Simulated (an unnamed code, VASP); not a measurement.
# One calculation of SnO2, two programs

```
Sn O
1.0
     3.22932    1.86445    4.50963
    -3.22932    1.86445    4.50963
     0.00000   -3.72889    4.50963
Sn O
4 8
Direct
  0.86454 0.86454 0.86454
  0.36487 0.36487 0.86488
  0.36487 0.86488 0.36487
  0.86488 0.36487 0.36487
  0.11991 0.61961 0.61961
  0.61961 0.11991 0.61961
  0.61961 0.61961 0.11991
  0.60994 0.60994 0.60994
  0.11985 0.11985 0.11985
  0.10969 0.10969 0.61000
  0.10969 0.61000 0.10969
  0.61000 0.10969 0.10969
```

Alike in both runs: task single point; functional LDA; k mesh 6 × 6 × 6; occupations gaussian, width 0.05 eV; no spin polarisation.

```csv
,VASP,unnamed code
version,VASP 6.6.1,unnamed code
potentials or method,"VASP PAW LDA potentials, release 64 (Sn_d, O)","scalar-relativistic, plane waves, PAW"
plane-wave cutoff (eV),520,520
valence electrons in the cell,104,104
```

VASP gave:

- gap on the k mesh at the Fermi level (eV): 1.40
- least direct gap on the mesh (eV): 1.40
- pressure (GPa): -11.4
- traceless stress, the component that is largest in VASP (GPa): -0.77
- rms of the force components (eV/Å): 0.566

Q: Which values does the unnamed code return?

A: gap on the k mesh at the Fermi level (eV): 1.41; least direct gap on the mesh (eV): 1.41; pressure (GPa): -12.3; traceless stress, the component that is largest in VASP (GPa): -0.24; rms of the force components (eV/Å): 0.601.

The unnamed code warns that its potentials were made for another functional, while VASP's fit it. LDA's correlation is that of Perdew and Zunger in VASP and of Perdew and Wang (1992) in the unnamed code. Atom by atom the forces differ by 0.035 eV/Å (rms over components).

Run times:

- unnamed code: 43 s of wall time on 2 threads of an Arm Neoverse N1, started by `dft run input.yaml --threads 2 --pin off --max-ram 4096MiB --backend cpu --events-out ev --progress --plain --runs-dir out`.

Each time is that of a single run on a shared host, so it is rough. A run may also have computed things that aren't shown. The unnamed code was a development build. These times show the scale of the cost.
